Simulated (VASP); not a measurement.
Crystal: Pb.

```
Pb
1.0
     3.48000    0.00000    0.00000
    -1.74000    3.01377    0.00000
     0.00000    0.00000    5.59000
Pb
2
Direct
  0.66667 0.33333 0.75000
  0.33333 0.66667 0.25000
```

This isn't the form of Pb at room conditions, which is fcc.

```yaml
Program: VASP 6.6.1
Task: relaxation of cell and atoms
Functional: r2SCAN
Potentials_or_basis: VASP PAW PBE potentials, release 64 (Pb_d)
Cutoff: 600 eV
k_mesh: 9 × 9 × 5
Occupations: fermi-dirac, width 0.05 eV
Spin: no spin polarisation
```

At the start: pressure 3.0 GPa; volume 29.31 Å³/atom.

Problem. Where does the relaxation end?

Solution. Over 8 steps the energy falls by 28.4 meV/atom and the volume is 30.93 Å³/atom (+5.5 %); space group P6_3/mmc (No. 194, to 0.1 Å) before and after.

The path:
```
step  energy change (eV)  largest force (eV/Å)  pressure (GPa)  volume (Å³)
   1              0.0000                0.0000            2.96        58.63
   2             -0.0475                0.0000           -0.97        63.32
   3             -0.0488                0.0000           -0.48        62.59
   4             -0.0553                0.0000           -0.18        62.09
   5             -0.0567                0.0000            0.06        61.77
   6             -0.0568                0.0000            0.10        61.69
   7             -0.0568                0.0000            0.11        61.68
   8             -0.0568                0.0000            0.00        61.86
```

Final structure:
```xyz
2
Lattice="3.4695 0.0000 0.0000 -1.7347 3.0047 0.0000 0.0000 0.0000 5.9341" Properties=species:S:1:pos:R:3 pbc="T T T"
Pb    1.7347    1.0016    4.4506
Pb    0.0000    2.0031    1.4835
```

Caveat: the PAW data sets were made with another functional, which shifts forces and pressure a little.

Cost: a run of the r2SCAN cell relaxation behind this (2 atoms in its input) took 7.9 min of wall time on one MPI rank of Intel Xeon 6975P-C (Granite Rapids). Launch command: `mpirun -np 1 vasp_std > vasp.out`. The host was shared, so the time is rough.
